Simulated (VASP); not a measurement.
Here is a VASP 6.6.1 calculation.

Contents of INCAR:

```
  ALGO = Normal
  EDIFF = 1E-6
  ENCUT = 400
  GGA = PE
  GGA_COMPAT = False
  ISIF = 2
  ISMEAR = -1
  ISYM = -1
  LASPH = True
  LCHARG = True
  LELF = True
  LREAL = Auto
  LVHAR = True
  LWAVE = False
  NBANDS = 86
  NELM = 120
  PREC = Accurate
  SIGMA = 0.0853
```

KPOINTS

```
explicit points
1
Reciprocal
  0.25000000   0.25000000   0.25000000 1
```

File POSCAR:

```
SiNi
1.0
    6.4002940000      0.0757740000      0.0022980000
    0.0757740000      6.4122190000      0.0415250000
    0.0022980000      0.0415250000      6.5625770000
Si Ni
10 10
Direct
    1.0076200002      0.5771124421      0.2652916522
    0.8068798702      0.9015139388      0.5244955486
    0.0091006789      0.0754011385      0.8831737981
    0.8403841401      0.5727563897      0.6916394411
    0.5101629204      0.7343647916      0.2974604561
    0.1794134995      0.2050166690      0.2406102649
    0.2324842191      0.6686302292      0.6757442817
    0.3566115233      0.3089087304      0.5705644401
    0.6580687215      0.2983423255      0.0809915210
    0.5739776679      0.8302953356     -0.0925252404
    0.2113225293      0.7937943017     -0.0031705422
    0.1611930306      0.8943697733      0.4448381899
    0.6958275586      0.4882093526      0.4192673236
    0.6939315494      1.1449512451      0.7286912207
    0.8364555665      0.9381388014      0.1570612598
    1.0379395886      0.2780090017      0.5485746668
    0.3798282619      0.1129666702      0.9536632048
    0.5293466274      0.1026350036      0.3485169992
    0.5314866862      0.4615608008      0.8175121345
    0.1243761056      0.4340961409     -0.0547621245
```

Potentials or basis: VASP PAW PBE potentials, release 64 (Si, Ni).

Command:

```bash
$ cat potpaw_PBE.64/Si/POTCAR potpaw_PBE.64/Ni/POTCAR > POTCAR
$ mpirun -np 1 vasp_std > vasp.out
```

Question: What does it give for the largest force?

Answer: 2.851 eV/Å.

Question: Estimate the pressure.

Answer: -2.7 GPa.

Forces in eV/Å, atoms in the order of the input:
```
Si   0.210  0.463 -0.530
Si   0.652  0.356 -0.590
Si   0.669  0.665 -0.282
Si   0.995 -0.416  2.561
Si  -1.373  1.755 -1.115
Si   0.347 -0.448 -1.075
Si  -0.028 -0.787  1.135
Si   2.449 -0.802  0.760
Si   0.863 -0.522  1.282
Si   0.465 -0.606  0.191
Ni  -0.389 -0.410  1.127
Ni  -0.071  0.484 -1.821
Ni  -0.712 -2.545 -1.069
Ni  -0.075 -0.321 -0.167
Ni   0.265  0.065  0.287
Ni  -2.134  0.317  0.394
Ni  -0.606  1.323 -0.197
Ni  -0.299 -0.418 -0.272
Ni  -0.850  2.539 -0.243
Ni  -0.379 -0.692 -0.375
```

Caveat: the atoms stand as in a frame of molecular dynamics. Spin polarisation is off, so any magnetic state and its effect on volume and gap are missing.

The PBE single point behind this (20 atoms in its input) took 47 s (wall time) on one MPI rank of Intel Xeon Platinum 8488C (Sapphire Rapids). The host was shared with other jobs, which can slow a run.
